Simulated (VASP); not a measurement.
Input of a VASP 6.6.1 run:

Contents of INCAR:

```
SYSTEM = SiGe
PREC     = Accurate       ! precision mode
ENCUT    = 410            ! plane-wave cutoff, eV
EDIFF    = 1E-6           ! SCF threshold, eV
ISMEAR   = 0              ! smearing method
SIGMA    = 0.1            ! smearing width, eV
LREAL    = .FALSE.        ! projectors in reciprocal space
LASPH    = .TRUE.         ! aspherical terms in the spheres
NELM     = 120            ! most SCF steps
ALGO     = Normal         ! electronic algorithm
ISIF     = 2              ! what is computed and relaxed
LWAVE    = .FALSE.        ! write WAVECAR
LCHARG   = .FALSE.        ! write CHGCAR
LDIPOL   = .TRUE.       
IDIPOL   = 3            
DIPOL    = 0.5 0.5 0.221
GGA      = PE             ! functional
IVDW     = 12             ! dispersion correction
NBANDS   = 16             ! bands
GGA_COMPAT= .FALSE.      
NELMDL   = -8
```

KPOINTS

```
regular mesh
0
G
  9 9 1
  0 0 0
```

File POSCAR:

```
SiGe
1.0
    3.9205606331      0.0000000000      0.0000000000
   -1.9602803165      3.3953051054      0.0000000000
    0.0000000000      0.0000000000     19.4382206775
Si Ge
1 1
Direct
    0.3333333333      0.6666666667      0.2360411868
    0.6666666667      0.3333333333      0.2057801517
```

Potentials or basis: VASP PAW PBE potentials, release 64 (Si, Ge_d).

Run with:

```bash
$ cat potpaw_PBE.64/Si/POTCAR potpaw_PBE.64/Ge_d/POTCAR > POTCAR
$ mpirun -np 1 vasp_std > vasp.out
```

Q: Predict the dispersion energy per atom.

A: -0.173 eV.

Q: Predict the largest force.

A: 0.007 eV/Å.

Forces on the atoms (eV/Å):
```
Si   0.000  0.000 -0.007
Ge   0.000  0.000  0.007
```

The PBE+D3(BJ) single point behind this (2 atoms in its input) took 3.1 min (wall time) on one MPI rank of Intel Xeon 8259CL. The host was shared with other jobs, which can slow a run.
